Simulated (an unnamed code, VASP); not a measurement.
One calculation of MgO, two programs

```xyz
2
Lattice="0.0000 2.0803 2.0803 2.0803 0.0000 2.0803 2.0803 2.0803 0.0000" Properties=species:S:1:pos:R:3 pbc="T T T"
Mg    0.0000    0.0000    0.0000
O     2.0803    2.0803    2.0803
```

Alike in both runs: functional LDA; k mesh 8 × 8 × 8; occupations gaussian, width 0.02 eV; no spin polarisation.

The unnamed code relaxed the structure, and its values are those at the end. VASP's run is a single point on that final structure, the one shown.

|  | VASP | unnamed code |
| --- | --- | --- |
| version | VASP 6.6.1 | unnamed code |
| potentials or method | VASP PAW LDA potentials, release 64 (Mg_sv, O) | scalar-relativistic, plane waves, PAW |
| plane-wave cutoff (eV) | 840 | 420 |
| valence electrons in the cell | 16 | 16 |

The unnamed code gave:

- gap on the k mesh at the Fermi level (eV): 5.03
- least direct gap on the mesh (eV): 5.03
- pressure (GPa): 0.0

Q: What did VASP give for the same quantities?

A: gap on the k mesh at the Fermi level (eV): 5.03; least direct gap on the mesh (eV): 5.03; pressure (GPa): 0.4.

The unnamed code warns that its potentials were made for another functional, while VASP's fit it. LDA's correlation is that of Perdew and Zunger in VASP and of Perdew and Wang (1992) in the unnamed code.

Run times:

|  | unnamed code | VASP |
| --- | --- | --- |
| wall time | 2.5 s | not given |
| run on | 4 threads | 1 core |
| processor | Intel Xeon Platinum 8375C (Ice Lake) | Intel Xeon Platinum 8488C (Sapphire Rapids) |
| launch command | `dft run input.yaml --threads 4 --pin off --max-ram 10240MiB --backend cpu --events-out ev --progress --plain --runs-dir out` | `mpirun -np 1 vasp_std > vasp.out` |

Each run was timed once on a shared host, so it is rough. The unnamed code's time covers its whole relaxation, of 7 steps. The unnamed code was a development build.
